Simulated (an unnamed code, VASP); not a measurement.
Two plane-wave programs on Bi2Se3

```
Bi Se
1.0
     2.09456    1.20930   10.51631
    -2.09456    1.20930   10.51631
     0.00000   -2.41859   10.51631
Bi Se
2 3
Direct
  0.60481 0.60481 0.60481
  0.39519 0.39519 0.39519
  0.77803 0.77803 0.77803
  0.00000 0.00000 0.00000
  0.22197 0.22197 0.22197
```

Alike in both runs: task single point; functional PBE; k mesh 9 × 9 × 9; occupations gaussian, width 0.02 eV; no spin polarisation.

|  | VASP | unnamed code |
| --- | --- | --- |
| version | VASP 6.6.1 | unnamed code |
| potentials or method | VASP PAW PBE potentials, release 64 (Bi_d, Se) | scalar-relativistic, plane waves, PAW |
| plane-wave cutoff (eV) | 500 | 420 |
| valence electrons in the cell | 48 | 78 |

VASP gave:

* gap on the k mesh at the Fermi level (eV): 0.72
* least direct gap on the mesh (eV): 0.75
* pressure (GPa): 0.0
* rms of the force components (eV/Å): 0.006

Task: Which values does the unnamed code return?

Result: gap on the k mesh at the Fermi level (eV): 0.72; least direct gap on the mesh (eV): 0.75; pressure (GPa): 0.0; rms of the force components (eV/Å): 0.001.

Atom by atom the forces differ by 0.005 eV/Å (rms over components). VASP's potentials hold 48 valence electrons a cell and the unnamed code's 78, so a difference there can come from the potentials and not from the codes.

Neither program's run includes spin-orbit coupling.

Cost of the runs:

|  | VASP | unnamed code |
| --- | --- | --- |
| wall time | not given | 11 s |
| run on | 1 core | 4 threads |
| processor | virtual AMD Turin | AMD EPYC 7R43 (Zen 3) |
| launch command | `mpirun -np 1 vasp_std > vasp.out` | `dft run input.yaml --threads 4 --pin off --max-ram 6144MiB --backend cpu --events-out ev --progress --plain --runs-dir out` |

Each time is that of a single run on a host shared with other jobs, which can slow it. A time includes anything else that the run computed. The unnamed code was a development build. These times show the scale of the cost.
